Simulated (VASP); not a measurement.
# MnAl5 in VASP: a series of runs

MnAl5 is run at these levels: PBE; tasks: single point.

Program: VASP 6.6.1. These are calculated values, not measurements. Logs are shortened: lines on timing, memory, paths and dates and some standing lists are left out, and cuts for length are marked.

**1. The cell of the first run**

Symmetry: P2/c, No. 13, monoclinic system. Conventional cell: a = 4.945 Å, b = 4.497 Å, c = 8.410 Å, α = 90.00°, β = 96.01°, γ = 90.00°. Within 3.3 Å of Mn (site symmetry 2) lie 10 Al at 2.48 to 2.68 Å. Al (site symmetry 1) has 2 Mn at 2.59 to 2.65 Å and 9 Al at 2.63 to 3.14 Å within 3.4 Å. Within 3.3 Å of Al (site symmetry 2) lie 2 Mn at 2.48 Å and 8 Al at 2.63 to 2.85 Å. Within 3.3 Å of Al (site symmetry 1) lie 2 Mn at 2.51 to 2.68 Å and 9 Al at 2.69 to 3.13 Å.

**2. Single point, PBE**

INCAR reads:

```
SYSTEM = MnAl5
PREC = Accurate
ENCUT = 520
EDIFF = 1E-7
ISMEAR = 0
SIGMA = 0.1
LREAL = .False.
LASPH = .True.
NELM = 80
ALGO = Fast
ISIF = 2
LWAVE = .False.
LCHARG = .False.
GGA = PE
NBANDS = 40
```

KPOINTS reads:

```
regular mesh
0
Gamma
  4 4 2
  0 0 0
```

POSCAR reads:

```
MnAl5
1.0
    4.9446124801      0.0000000000      0.0000000000
    0.0000000000      4.4966489011      0.0000000000
   -0.8810388191      0.0000000000      8.3634513161
Mn Al
2 10
Direct
    0.0000000000      0.3436338086      0.2500000000
    0.0000000000      0.6563661914      0.7500000000
    0.7605758075      0.1650336718      0.6582478448
    0.7605758075      0.8349663282      0.1582478448
    0.5000000000      0.3049371412      0.2500000000
    0.5000000000      0.6950628588      0.7500000000
    0.2296514300      0.3392138058      0.5306296450
    0.2296514300      0.6607861942      0.0306296450
    0.2394241925      0.8349663282      0.3417521552
    0.2394241925      0.1650336718      0.8417521552
    0.7703485700      0.6607861942      0.4693703550
    0.7703485700      0.3392138058      0.9693703550
```

Potentials or basis: VASP PAW PBE potentials, release 64 (Mn_pv, Al).

Command:

```
$ cat potpaw_PBE.64/Mn_pv/POTCAR potpaw_PBE.64/Al/POTCAR > POTCAR
$ mpirun -np 1 vasp_std > vasp.out
```

OUTCAR:

```text
SYSTEM = MnAl5
   PREC = Accurate
   ENCUT = 520
   EDIFF = 1E-7
   ISMEAR = 0
   LREAL = .False.
   LASPH = .True.
   NELM = 80
   ISIF = 2
   GGA = PE

 ion  position               nearest neighbor table
   1  0.000  0.344  0.250-   5 2.48   5 2.48  12 2.51   7 2.51   4 2.59   9 2.59   9 2.65   4 2.65
                             8 2.68  11 2.68
   2  0.000  0.656  0.750-   6 2.48   6 2.48  11 2.51   8 2.51   3 2.59  10 2.59   3 2.65  10 2.65
                            12 2.68   7 2.68
   3  0.761  0.165  0.658-   2 2.59   6 2.63   2 2.65  10 2.69  12 2.73  11 2.74   7 2.77  11 2.77
                             7 2.84   6 2.85  10 3.14
   4  0.761  0.835  0.158-   1 2.59   5 2.63   1 2.65   9 2.69  11 2.73  12 2.74   8 2.77  12 2.77
                             8 2.84   5 2.85   9 3.14
   5  0.500  0.305  0.250-   1 2.48   1 2.48   9 2.63   4 2.63  11 2.69   8 2.69  12 2.84   7 2.84
                             4 2.85   9 2.85
   6  0.500  0.695  0.750-   2 2.48   2 2.48  10 2.63   3 2.63  12 2.69   7 2.69   8 2.84  11 2.84
                            10 2.85   3 2.85
   7  0.230  0.339  0.531-   1 2.51   2 2.68   6 2.69  11 2.70  10 2.73   9 2.74   3 2.77   9 2.77
                             5 2.84   3 2.84  11 3.13
   8  0.230  0.661  0.031-   2 2.51   1 2.68   5 2.69  12 2.70   9 2.73  10 2.74   4 2.77  10 2.77
                             6 2.84   4 2.84  12 3.13
   9  0.239  0.835  0.342-   1 2.59   5 2.63   1 2.65   4 2.69   8 2.73   7 2.74  11 2.77   7 2.77
                            11 2.84   5 2.85   4 3.14
  10  0.239  0.165  0.842-   2 2.59   6 2.63   2 2.65   3 2.69   7 2.73   8 2.74  12 2.77   8 2.77
                            12 2.84   6 2.85   3 3.14
  11  0.770  0.661  0.469-   2 2.51   1 2.68   5 2.69   7 2.70   4 2.73   3 2.74   9 2.77   3 2.77
                             6 2.84   9 2.84   7 3.13
  12  0.770  0.339  0.969-   1 2.51   2 2.68   6 2.69   8 2.70   3 2.73   4 2.74  10 2.77   4 2.77
                             5 2.84  10 2.84   8 3.13

  LATTYP: Found a simple monoclinic cell.
 ALAT       =     4.9446124801
 B/A-ratio  =     0.9094037034
 C/A-ratio  =     1.7007863323
 COS(beta)  =    -0.1047642302

  Lattice vectors:

 A1 = (   4.9446124801,   0.0000000000,   0.0000000000)
 A2 = (   0.0000000000,   4.4966489011,   0.0000000000)
 A3 = (  -0.8810388191,   0.0000000000,   8.3634513161)

Analysis of symmetry for initial positions (statically):
=====================================================================
 Subroutine PRICEL returns:
 Original cell was already a primitive cell.

 Routine SETGRP: Setting up the symmetry group for a
 simple monoclinic supercell.

 Subroutine GETGRP returns: Found  4 space group operations
 (whereof  2 operations were pure point group operations)
[... 147 lines left out ...]
   EFERMI_NEDOS =   21; number of points for ismear=-14 and -15
   IALGO  =     68    algorithm
   IMIX   =      4    mixing-type and parameters
     AMIX     =   0.40;   BMIX     =  1.00
     AMIX_MAG =   1.60;   BMIX_MAG =  1.00
  volume/ion in A,a.u.               =      15.50       104.57
  Fermi-wavevector in a.u.,A,eV,Ry     =   1.097325  2.073643 16.383075  1.204122
  Thomas-Fermi vector in A             =   2.233683
   LORBIT       =      0    0 simple, 1 ext, 2 COOP (PROOUT), +10 PAW based schemes
   GGA     = PE    functional components
   LHFCALC =     F    Hartree Fock is set to
   AEXX    =    0.0000 exact exchange contribution
   IVDW    =     0    specifies the selected vdW correction
   LEPSILON=     F    determine dielectric tensor
   LRPA    =     F    only Hartree local field effects (RPA)
 non-spin polarized calculation
 RMM-DIIS sequential band-by-band and
 Gauss-broadening in eV      SIGMA  =   0.10
  energy-cutoff  :      520.00
  volume of cell :      185.95
 maximum number of plane-waves:      5039
 NGX is ok and might be reduce to    40
   NGX = 19   NGY = 17   NGZ = 31

 number of electron      55.9999982 magnetization

 Free energy of the ion-electron system (eV)
  ---------------------------------------------------
  ext. energy  EPLUGINS =         0.00000000
  ---------------------------------------------------
  free energy    TOTEN  =       -56.58725216 eV

  energy without entropy =      -56.57868689  energy(sigma->0) =      -56.58296952

 E-fermi :   7.9325     XC(G=0): -10.5962

 val. band max:        7.8136230284   @ k =   0.2500   0.0000   0.0000
 cond. band min:       7.9420251384   @ k =   0.5000   0.0000   0.0000
 fundamental gap:      0.1284021100
 Fermi energy:         7.9324601976

 k-point     1 :       0.0000    0.0000    0.0000
  band No.  band energies     occupation
      1     -39.4235      2.00000
      2     -39.4231      2.00000
      3     -39.3677      2.00000
      4     -39.3677      2.00000
      5     -39.3581      2.00000
      6     -39.3580      2.00000
[... 763 lines left out ...]
     39      12.9827      0.00000
     40      12.9829      0.00000

------------------------ aborting loop because EDIFF is reached ----------------------------------------

  FORCE on cell =-STRESS in cart. coord.  units (eV):
  Direction    XX          YY          ZZ          XY          YZ          ZX
  --------------------------------------------------------------------------------------
  -------------------------------------------------------------------------------------
  Total        0.3873566     -0.7521333      0.7078215      0.0000000      0.0000000     -0.1777410
  in kB        3.3374502     -6.4803522      6.0985634      0.0000000      0.0000000     -1.5314100
  external PRESSURE =       0.9852204 kB  Pullay stress =       0.0000000 kB

 VOLUME and BASIS-vectors are now :
 -----------------------------------------------------------------------------
  energy-cutoff  :      520.00
  volume of cell :      185.95
      direct lattice vectors                 reciprocal lattice vectors
     4.944612480  0.000000000  0.000000000     0.202240318  0.000000000  0.021304790
     0.000000000  4.496648901  0.000000000     0.000000000  0.222387832  0.000000000
    -0.881038819  0.000000000  8.363451316     0.000000000  0.000000000  0.119567863

 POSITION                                       TOTAL-FORCE (eV/Angst)
 -----------------------------------------------------------------------------------
     -0.22026      1.54520      2.09086        -0.000000      0.029558      0.000000
     -0.66078      2.95145      6.27259        -0.000000     -0.029558      0.000000
      3.18081      0.74210      5.50522        -0.011696      0.007984      0.007743
      3.62133      3.75455      1.32350        -0.011696     -0.007984      0.007743
      2.25205      1.37120      2.09086        -0.000000      0.046042     -0.000000
      1.81153      3.12545      6.27259        -0.000000     -0.046042      0.000000
      0.66803      1.52533      4.43790         0.031271     -0.021108      0.013548
      1.10855      2.97132      0.25617         0.031271      0.021108      0.013548
      0.88276      3.75455      2.85823         0.011696     -0.007984     -0.007743
      0.44224      0.74210      7.03995         0.011696      0.007984     -0.007743
      3.39554      2.97132      3.92556        -0.031271      0.021108     -0.013548
      2.95502      1.52533      8.10728        -0.031271     -0.021108     -0.013548
 -----------------------------------------------------------------------------------
    total drift:                                0.000000      0.000000      0.000000

  FREE ENERGIE OF THE ION-ELECTRON SYSTEM (eV)
  ---------------------------------------------------
  free  energy   TOTEN  =       -56.5872521556 eV

  energy  without entropy=      -56.5786868866  energy(sigma->0) =      -56.58296952
```

Run time: 87 s. Hardware: 1 thread of Intel Xeon 6975P-C (Granite Rapids), shared host; peak memory 0.33 GiB.

Results:

| Item | Value |
| --- | --- |
| Free energy | -56.5873 eV |
| Pressure | 0.1 GPa |
| Largest force | 0.046 eV/Å |
| Band gap on the k mesh | zero (band 28 reaches 7.99 eV, above the bottom of band 29 at 7.78 eV) |

Forces in eV/Å, atoms in the order of the input:
```
Mn   0.000  0.030  0.000
Mn   0.000 -0.030  0.000
Al  -0.012  0.008  0.008
Al  -0.012 -0.008  0.008
Al   0.000  0.046  0.000
Al   0.000 -0.046  0.000
Al   0.031 -0.021  0.014
Al   0.031  0.021  0.014
Al   0.012 -0.008 -0.008
Al   0.012  0.008 -0.008
Al  -0.031  0.021 -0.014
Al  -0.031 -0.021 -0.014
```

Caveat: the k points lie up to 0.38 Å⁻¹ apart.

**3. Single point, PBE**

INCAR reads:

```
SYSTEM = MnAl5
PREC = Accurate
ENCUT = 520
EDIFF = 1E-6
ISMEAR = 0
SIGMA = 0.2
LREAL = .False.
LASPH = .True.
NELM = 60
ALGO = Fast
ISIF = 2
LWAVE = .False.
LCHARG = .True.
GGA = PE
LELF = .True.
LVHAR = .True.
NBANDS = 40
```

KPOINTS reads:

```
regular mesh
0
Gamma
  6 4 4
  0 0 0
```

POSCAR reads:

```
MnAl5
1.0
   -4.4966432837     -0.0070889197     -0.0005152364
   -0.0008806938      0.2776417975     -4.9368114037
   -0.0005195130     -8.3997271278      0.4100380780
Mn Al
2 10
Direct
    0.4063719835      0.4996580178      0.4999392985
    0.0936396007      0.5003334450      0.0000651146
    0.5849721203      0.2602338253      0.9081871433
   -0.0842039354      0.2597241968      0.4088326406
    0.4450686509     -0.0006723117      0.4992389116
    0.0549220560      0.0006459511      0.0007299506
    0.4107919863      0.7293094478      0.7805689434
    0.0870961010      0.7283679682      0.2808157188
   -0.0849536142      0.7397854007      0.5918253669
    0.5841878466      0.7402840253      0.0911833987
    0.0892605724      0.2707007863      0.7194306525
    0.4128466319      0.2716292474      0.2191828603
```

Potentials or basis: VASP PAW PBE potentials, release 64 (Mn_pv, Al).

Command:

```
$ cat potpaw_PBE.64/Mn_pv/POTCAR potpaw_PBE.64/Al/POTCAR > POTCAR
$ mpirun -np 1 vasp_std > vasp.out
```

It took 4.4 min on 1 thread of Intel Xeon 6975P-C (Granite Rapids), shared host; peak memory 0.47 GiB.

It converged, with:

* Free energy: -56.6099 eV
* Pressure: 0.0 GPa
* Largest force: 0.007 eV/Å
* Band gap on the k mesh: zero (band 28 reaches 8.05 eV, above the bottom of band 29 at 7.79 eV)

Forces in eV/Å, atoms in the order of the input:
```
Mn  -0.002 -0.001  0.001
Mn   0.003  0.001 -0.001
Al   0.000 -0.002  0.006
Al   0.000 -0.003  0.006
Al   0.002  0.000 -0.001
Al  -0.002  0.000  0.001
Al  -0.003  0.000 -0.003
Al   0.002 -0.001 -0.004
Al   0.000  0.002 -0.005
Al   0.000  0.003 -0.006
Al   0.003  0.000  0.004
Al  -0.003  0.001  0.004
```

Levels at points of the mesh, in eV from the Fermi level:
```tsv
k point	band 24	band 25	band 26	band 27	band 28	band 29	band 30	band 31	band 32	band 33
(0.00, 0.00, 0.00)	-1.24	-1.15	-0.93	-0.72	0.00	0.21	0.66	0.88	1.27	1.28
(0.50, 0.00, 0.00)	-1.32	-1.00	-0.91	-0.69	-0.56	-0.21	0.27	0.88	0.89	1.00
(0.00, 0.50, 0.00)	-1.10	-0.97	-0.42	-0.36	-0.05	0.39	1.00	1.19	1.19	1.34
(0.50, 0.50, 0.00)	-0.87	-0.85	-0.55	-0.52	-0.28	0.69	1.04	1.43	1.59	1.85
(0.00, 0.00, 0.50)	-1.05	-0.82	-0.82	-0.26	-0.25	0.47	0.49	1.32	1.34	1.95
(0.50, 0.00, 0.50)	-1.67	-0.89	-0.89	-0.67	-0.67	0.56	0.57	1.02	1.03	1.34
(0.00, 0.50, 0.50)	-0.97	-0.83	-0.81	-0.40	-0.40	0.66	0.67	1.47	1.49	2.06
(0.50, 0.50, 0.50)	-1.06	-0.79	-0.79	-0.35	-0.34	0.35	0.36	1.04	1.05	3.64
```

Spin polarisation is off, so any magnetic state and its effect on volume and gap are missing.
